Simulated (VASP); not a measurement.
# H20SO12 in VASP: further runs, part 3 of 3

VASP 6.6.1.

**5. Single point, PBE+D3(BJ)**

INCAR

```
PREC = Accurate
ENCUT = 520
EDIFF = 1E-6
ISMEAR = -1
SIGMA = 0.05
LREAL = Auto
LASPH = T
NELM = 120
ALGO = Normal
ISIF = 2
LWAVE = F
LCHARG = F
GGA = PE
IVDW = 12
NBANDS = 71
GGA_COMPAT = F
```

KPOINTS

```
Automatic mesh
0
Gamma
  1 1 1
```

POSCAR

```
H20SO12
1.0
    7.2048320000      0.0000000000      0.0000000000
    0.0000000000      7.2048320000      0.0000000000
    0.0000000000      0.0000000000      7.2048320000
O H S
12 20 1
Direct
    0.4827177094      0.4653821213      0.4987763767
    0.9277246159      0.5254667978      0.9635477968
    0.0109509840      0.4578316330      0.3997872539
    0.5146962483      0.0021790931      1.1121702768
    0.1834879703      0.8878069607      0.4730020075
    0.8554259142     -0.0007772562      0.3114992827
    0.1813782750      0.2067362570      1.1174306354
    0.1453885392      0.8098453926      0.9497515001
    0.6402369965      0.1710796310      0.7227788240
    0.6418747863      0.6540749319      0.1831826197
    0.7986445763      0.7281918579      0.5961693486
    0.5050083055      0.8047099502      0.7519120501
    0.3743321149      0.3975110037      0.4460895133
    0.5277708071      0.4916977939      0.3669620610
    1.0309192497      0.6196535880      0.9418817816
    0.9020335242      0.4809272444      0.8377155775
   -0.0874551967      0.5208448996      0.4561938432
    0.0147817465      0.5227880400      0.2879872841
    0.5628028523      0.0299660006      0.9844504355
    0.3995513011      0.0662055687      1.1001922043
    0.0439010930      0.9247127483      0.4931967879
    0.1718846463      0.7628907933      0.5175554406
    0.7287054022      0.0309930891      0.3075019653
    0.8591595196     -0.1323556191      0.3395360225
    0.0997941382      0.1581577475      1.2026651003
    0.0910083677      0.2784658962      1.0562494726
    0.2674316348      0.7952024419      0.8981194843
    0.1695251187      0.8330936794      1.0837449090
    0.7459299537      0.1917463169      0.6340605860
    0.5565570439      0.2839622076      0.7030698287
    0.6322007231      0.7766176921      0.1431955665
    0.7258739690      0.6047469254      0.0842212560
    0.6177382068      0.8161467193      0.5852322441
```

Potentials or basis: VASP PAW PBE potentials, release 64 (O, H, S).

Command:

```console
$ cat potpaw_PBE.64/O/POTCAR potpaw_PBE.64/H/POTCAR potpaw_PBE.64/S/POTCAR > POTCAR
$ mpirun -np 1 vasp_gam > vasp.out
```

OUTCAR:

```text
PREC = Accurate
   ENCUT = 520
   EDIFF = 1E-6
   ISMEAR = -1
   LREAL = Auto
   LASPH = T
   NELM = 120
   ISIF = 2
   GGA = PE
   IVDW = 12
 IVDW          = 12

 ion  position               nearest neighbor table
   1  0.483  0.465  0.499-  13 1.00  14 1.02
   2  0.928  0.525  0.964-  16 0.98  15 1.02
   3  0.011  0.458  0.400-  18 0.93  17 0.93
   4  0.515  0.002  0.112-  20 0.95  19 1.00
   5  0.183  0.888  0.473-  22 0.96  21 1.05
   6  0.855  0.999  0.311-  23 0.94  24 0.97
   7  0.181  0.207  0.117-  25 0.92  26 0.94
   8  0.145  0.810  0.950-  27 0.96  28 1.00
   9  0.640  0.171  0.723-  29 1.01  30 1.02
  10  0.642  0.654  0.183-  31 0.93  32 1.00
  11  0.799  0.728  0.596-  33 1.45
  12  0.505  0.805  0.752-  33 1.45
  13  0.374  0.398  0.446-   1 1.00
  14  0.528  0.492  0.367-   1 1.02
  15  0.031  0.620  0.942-   2 1.02
  16  0.902  0.481  0.838-   2 0.98
[... 14 lines left out ...]
  31  0.632  0.777  0.143-  10 0.93
  32  0.726  0.605  0.084-  10 1.00
  33  0.618  0.816  0.585-  11 1.45  12 1.45

  LATTYP: Found a simple cubic cell.
 ALAT       =     7.2048320000

  Lattice vectors:

 A1 = (   7.2048320000,   0.0000000000,   0.0000000000)
 A2 = (   0.0000000000,   7.2048320000,   0.0000000000)
 A3 = (   0.0000000000,   0.0000000000,   7.2048320000)

Analysis of symmetry for initial positions (statically):
=====================================================================
 Subroutine PRICEL returns:
 Original cell was already a primitive cell.

 Routine SETGRP: Setting up the symmetry group for a
 simple cubic supercell.

 Subroutine GETGRP returns: Found  1 space group operations
 (whereof  1 operations were pure point group operations)
 out of a pool of 48 trial point group operations.

The static configuration has the point symmetry C_1 .

Analysis of symmetry for dynamics (positions and initial velocities):
=====================================================================
 Subroutine PRICEL returns:
 Original cell was already a primitive cell.

 Routine SETGRP: Setting up the symmetry group for a
 simple cubic supercell.

 Subroutine GETGRP returns: Found  1 space group operations
 (whereof  1 operations were pure point group operations)
 out of a pool of 48 trial point group operations.

The dynamic configuration has the point symmetry C_1 .

 Subroutine INISYM returns: Found  1 space group operations
 (whereof  1 operations are pure point group operations),
 and found     1 'primitive' translations

----------------------------------------------------------------------------------------

                                     Primitive cell

  volume of cell :     374.0000

  direct lattice vectors                    reciprocal lattice vectors
     7.204832000  0.000000000  0.000000000     0.138795742  0.000000000  0.000000000
     0.000000000  7.204832000  0.000000000     0.000000000  0.138795742  0.000000000
     0.000000000  0.000000000  7.204832000     0.000000000  0.000000000  0.138795742

  length of vectors
     7.204832000  7.204832000  7.204832000     0.138795742  0.138795742  0.138795742

  position of ions in fractional coordinates (direct lattice)
     0.482717709  0.465382121  0.498776377
     0.927724616  0.525466798  0.963547797
     0.010950984  0.457831633  0.399787254
     0.514696248  0.002179093  0.112170277
     0.183487970  0.887806961  0.473002007
     0.855425914  0.999222744  0.311499283
[... 25 lines left out ...]
     0.725873969  0.604746925  0.084221256
     0.617738207  0.816146719  0.585232244

  ion indices of the primitive-cell ions
   primitive index   ion index
                 1           1
                 2           2
                 3           3
                 4           4
                 5           5
                 6           6
[... 25 lines left out ...]
                32          32
                33          33

----------------------------------------------------------------------------------------

 KPOINTS: Automatic mesh

Automatic generation of k-mesh.
 Grid dimensions read from file:
 generate k-points for:    1    1    1

 Generating k-lattice:

  Cartesian coordinates                     Fractional coordinates (reciprocal lattice)
     0.138795742  0.000000000  0.000000000     1.000000000  0.000000000  0.000000000
     0.000000000  0.138795742  0.000000000     0.000000000  1.000000000  0.000000000
     0.000000000  0.000000000  0.138795742     0.000000000  0.000000000  1.000000000

  Length of vectors
     0.138795742  0.138795742  0.138795742

  Shift w.r.t. Gamma in fractional coordinates (k-lattice)
     0.000000000  0.000000000  0.000000000

 Subroutine IBZKPT returns following result:
 ===========================================

 Found      1 irreducible k-points:

 Following reciprocal coordinates:
            Coordinates               Weight
  0.000000  0.000000  0.000000      1.000000
   k-points           NKPTS =      1   k-points in BZ     NKDIM =      1   number of bands    NBANDS=     71
   number of dos      NEDOS =    301   number of ions     NIONS =     33
   total plane-waves  NPLWV = 157464
   dimension x,y,z NGX =    54 NGY =   54 NGZ =   54
   dimension x,y,z NGXF=   108 NGYF=  108 NGZF=  108
   ions per type =              12  20   1
   NGX,Y,Z   is equivalent  to a cutoff of  12.46, 12.46, 12.46 a.u.
   NGXF,Y,Z  is equivalent  to a cutoff of  24.92, 24.92, 24.92 a.u.
 SYSTEM =  unknown system
   PREC   = accura    normal or accurate (medium, high low for compatibility)
   ISTART =      0    job   : 0-new  1-cont  2-samecut
   ICHARG =      2    charge: 1-file 2-atom 10-const
   ISPIN  =      1    spin polarized calculation?
   LNONCOLLINEAR =      F non collinear calculations
   LSORBIT =      F    spin-orbit coupling
   LASPH  =      T    aspherical Exc in radial PAW
   ENCUT  =  520.0 eV  38.22 Ry    6.18 a.u.  13.40 13.40 13.40*2*pi/ulx,y,z
   NELM   =    120;   NELMIN=  2; NELMDL= -5     # of ELM steps
   EDIFF  = 0.1E-05   stopping-criterion for ELM
   LREAL  =      T    real-space projection
   EDIFFG = 0.1E-04   stopping-criterion for IOM
   NSW    =      0    number of steps for IOM
   IBRION =     -1    ionic relax: 0-MD 1-quasi-New 2-CG
   NFREE  =      0    steps in history (QN), initial steepest desc. (CG)
   ISIF   =      2    stress and relaxation
   ISYM   =      2    0-nonsym 1-usesym 2-fastsym
   POTIM  = 0.5000    time-step for ionic-motion
   TEBEG  =    0.0;   TEEND  =   0.0 temperature during run
   PSTRESS=    0.0 pullay stress
   NELECT =      98.0000    total number of electrons
   NUPDOWN=      -1.0000    fix difference up-down
   EMIN   =  10.00;   EMAX   =-10.00  energy-range for DOS
   EFERMI =   0.00;   METHOD = LEGACY
   ISMEAR =    -1;   SIGMA  =   0.05  broadening in eV -4-tet -1-fermi 0-gaus
   EFERMI_NEDOS =   21; number of points for ismear=-14 and -15
   IALGO  =     38    algorithm
   IMIX   =      4    mixing-type and parameters
     AMIX     =   0.40;   BMIX     =  1.00
     AMIX_MAG =   1.60;   BMIX_MAG =  1.00
  volume/ion in A,a.u.               =      11.33        76.48
  Fermi-wavevector in a.u.,A,eV,Ry     =   1.047594  1.979666 14.931757  1.097453
  Thomas-Fermi vector in A             =   2.182481
   LORBIT       =      0    0 simple, 1 ext, 2 COOP (PROOUT), +10 PAW based schemes
   GGA     = PE    functional components
   LHFCALC =     F    Hartree Fock is set to
   AEXX    =    0.0000 exact exchange contribution
   IVDW    =    12    specifies the selected vdW correction
   LEPSILON=     F    determine dielectric tensor
   LRPA    =     F    only Hartree local field effects (RPA)
 non-spin polarized calculation
  energy-cutoff  :      520.00
  volume of cell :      374.00
 maximum number of plane-waves:      5030
 NGX is ok and might be reduce to    54

 number of electron      98.0000008 magnetization

 Free energy of the ion-electron system (eV)
  ---------------------------------------------------
  ext. energy  EPLUGINS =         0.00000000
  ---------------------------------------------------
  free energy    TOTEN  =      -161.17275461 eV

  energy without entropy =     -161.17275461  energy(sigma->0) =     -161.17275461

 E-fermi :  -2.2441     XC(G=0):  -6.7512

 val. band max:       -3.4563717385   @ k =   0.0000   0.0000   0.0000
 cond. band min:      -0.7750377670   @ k =   0.0000   0.0000   0.0000
 fundamental gap:      2.6813339715
 Fermi energy:        -2.2441210542

 k-point     1 :       0.0000    0.0000    0.0000
  band No.  band energies     occupation
      1     -25.2981      2.00000
      2     -22.8477      2.00000
      3     -22.5234      2.00000
      4     -22.4295      2.00000
      5     -22.3107      2.00000
      6     -22.2118      2.00000
[... 53 lines left out ...]
     60       5.6096      0.00000
     61       5.7706      0.00000
 [bands above 61 left out]

------------------------ aborting loop because EDIFF is reached ----------------------------------------

 Edisp (eV)   -1.26637

 E8    (eV) :    -0.2855

  FORCE on cell =-STRESS in cart. coord.  units (eV):
  Direction    XX          YY          ZZ          XY          YZ          ZX
  --------------------------------------------------------------------------------------
  -------------------------------------------------------------------------------------
  Total       3.46874     6.71824     0.36875    -0.87969    -3.01083    -0.62155
  in kB      14.85973    28.78026     1.57967    -3.76850   -12.89808    -2.66267
  external pressure =       15.07 kB  Pullay stress =        0.00 kB

 VOLUME and BASIS-vectors are now :
 -----------------------------------------------------------------------------
  energy-cutoff  :      520.00
  volume of cell :      374.00
      direct lattice vectors                 reciprocal lattice vectors
     7.204832000  0.000000000  0.000000000     0.138795742  0.000000000  0.000000000
     0.000000000  7.204832000  0.000000000     0.000000000  0.138795742  0.000000000
     0.000000000  0.000000000  7.204832000     0.000000000  0.000000000  0.138795742

 POSITION                                       TOTAL-FORCE (eV/Angst)
 -----------------------------------------------------------------------------------
      3.47790      3.35300      3.59360        -0.609526     -0.523318     -2.576974
      6.68410      3.78590      6.94220         0.396400     -0.429927     -0.617066
      0.07890      3.29860      2.88040         1.397940     -1.719895      1.010359
      3.70830      0.01570      0.80817         1.575425      0.024283     -1.440351
      1.32200      6.39650      3.40790        -2.797903      1.013771      0.147224
      6.16320      7.19923      2.24430         2.095932      0.088861      0.242851
[... 25 lines left out ...]
      5.22980      4.35710      0.60680        -0.002349     -0.380224      0.482209
      4.45070      5.88020      4.21650        -1.379258      0.002284      0.725549
 -----------------------------------------------------------------------------------
    total drift:                               -0.008954     -0.003808      0.008381

  FREE ENERGIE OF THE ION-ELECTRON SYSTEM (eV)
  ---------------------------------------------------
  free  energy   TOTEN  =      -162.4391208442 eV

  energy  without entropy=     -162.4391208441  energy(sigma->0) =     -162.43912084
```

Wall time 91 s (1 thread of Intel Xeon 8481C, shared host); peak memory 0.38 GiB.

Results:

```
Free energy                : -162.4391 eV
Pressure                   : 1.5 GPa
Largest force              : 3.855 eV/Å
Band gap on the k mesh     : 2.68 eV
Dispersion energy per atom : -0.038 eV
```

Forces in eV/Å, atoms in the order of the input:
```
O   -0.610 -0.523 -2.577
O    0.396 -0.430 -0.617
O    1.398 -1.720  1.010
O    1.575  0.024 -1.440
O   -2.798  1.014  0.147
O    2.096  0.089  0.243
O    2.598  0.344 -1.050
O   -0.390 -0.054  1.292
O    0.294  1.430 -0.775
O    0.965 -2.768  0.183
O    0.457 -0.244  0.192
O    0.236 -0.294 -0.215
H   -0.160  0.163  1.151
H    0.646  0.535  1.220
H   -0.512  0.165  0.296
H   -0.189  0.038  0.389
H   -1.738  0.891  1.414
H    0.409  0.723 -2.403
H    0.187 -0.276  0.919
H   -1.713  0.815  0.502
H    2.731  0.040 -0.434
H    0.478 -1.034  0.246
H   -1.935  0.514 -0.538
H   -0.197 -0.240 -0.363
H   -1.702 -1.897  2.893
H   -0.857  1.645 -1.720
H    0.891  0.068 -0.449
H   -0.168  0.030 -0.867
H   -1.020  0.004  0.836
H    1.099 -1.303 -0.232
H   -1.085  2.629 -0.463
H   -0.002 -0.380  0.482
S   -1.379  0.002  0.726
```

Caveat: the k points lie up to 0.87 Å⁻¹ apart; the atoms stand as in a frame of molecular dynamics.

**6. Summary**

| cell | gap on the mesh (eV) | pressure (GPa) | largest force (eV/Å) |
| --- | --- | --- | --- |
| as given, atomic positions A | 2.39 | -0.9 | 5.40 |
| as given, atomic positions B | 2.36 | 0.6 | 4.81 |
| as given, atomic positions C | 4.23 | 1.4 | 4.05 |
| as given, atomic positions D | 2.68 | 1.5 | 3.86 |

Alike in all rows: task single point; level PBE+D3(BJ); potentials or basis VASP PAW PBE potentials, release 64 (O, H, S); no spin polarisation; k mesh 1 × 1 × 1; cutoff (eV) 520; smearing fermi-dirac 0.05 eV.

Caveats: all runs use coarse meshes; the atoms stand as in a frame of molecular dynamics (at least some runs).

Total energies depend on the potentials used, so only differences within one code and one set of settings carry meaning.
